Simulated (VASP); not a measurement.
Set up this calculation in VASP 6.6.1, as the native input.

```
Task                               : single point
Functional                         : HSE06
Potentials or basis                : VASP PAW PBE potentials, release 64 (Ge_d)
Cutoff                             : 520 eV
k mesh                             : 6 × 6 × 6
Occupations                        : fermi-dirac, width 0.02 eV
Spin                               : no spin polarisation
Dipole correction                  : no
Grid for exact exchange (PRECFOCK) : Normal
Further INCAR settings             : ALGO = Normal; EDIFF = 1e-06; NBANDS = 21
Share of exact exchange            : 0.25
Screening parameter                : 0.2079 1/Å
```

The system is Ge.

```
Ge
1.0
     0.02128    2.83687    2.83687
     2.83687    0.02128    2.83687
     2.85815    2.85815    0.00000
Ge
2
Direct
  0.00093 0.00093 0.99907
  0.24907 0.24907 0.25093
```

This cell differs from its parent crystal: shear xy strain +1.5%.

These files were run (other wordings do the same):

POSCAR

```
Ge
1.0
    0.0212765513      2.8368735117      2.8368735117
    2.8368735117      0.0212765513      2.8368735117
    2.8581500630      2.8581500630      0.0000000000
Ge
2
Direct
    0.0009270610      0.0009270610     -0.0009270610
    0.2490729390      0.2490729390      0.2509270610
```

INCAR.step1

```
SYSTEM = Ge
  ALGO = Normal
  EDIFF = 1E-5
  ENCUT = 520
  GGA = PE
  ISIF = 2
  ISMEAR = -1
  KPAR = 4
  LASPH = .True.
  LREAL = .False.
  LWAVE = .True.
  NBANDS = 21
  NELM = 60
  PREC = Accurate
  SIGMA = 0.02
```

INCAR.step2

```
SYSTEM = Ge
  ALGO = Normal
  EDIFF = 1E-6
  ENCUT = 520
  GGA = PE
  HFSCREEN = 0.2079
  ISIF = 2
  ISMEAR = -1
  ISTART = 1
  KPAR = 4
  LASPH = .True.
  LCHARG = .True.
  LHFCALC = .True.
  LREAL = .False.
  LVHAR = .True.
  LWAVE = .False.
  NBANDS = 21
  NELM = 60
  PREC = Accurate
  PRECFOCK = Normal
  SIGMA = 0.02
```

KPOINTS

```
k-points
0
Gamma
  6 6 6
  0 0 0
```

Potentials or basis: VASP PAW PBE potentials, release 64 (Ge_d).

Launch:

```sh
$ cat potpaw_PBE.64/Ge_d/POTCAR > POTCAR
$ cp INCAR.step1 INCAR
$ mpirun -np 4 vasp_std > vasp.out
$ cp INCAR.step2 INCAR
$ mpirun -np 4 vasp_std > vasp.out
```

It gave:

The pressure is 0.4 GPa and the band gap on the k mesh is 0.64 eV (least direct gap 0.72 eV).

Caveat: the cell differs from its parent crystal (shear xy strain +1.5%); the PAW data sets were made with another functional, which shifts forces and pressure a little.

Wall time 64 min on 4 MPI ranks on Intel(R) Xeon(R) Platinum 8124M CPU @ 3.00GHz (Skylake/Cascade Lake), on a shared host, peak memory 0.31 GiB a rank.
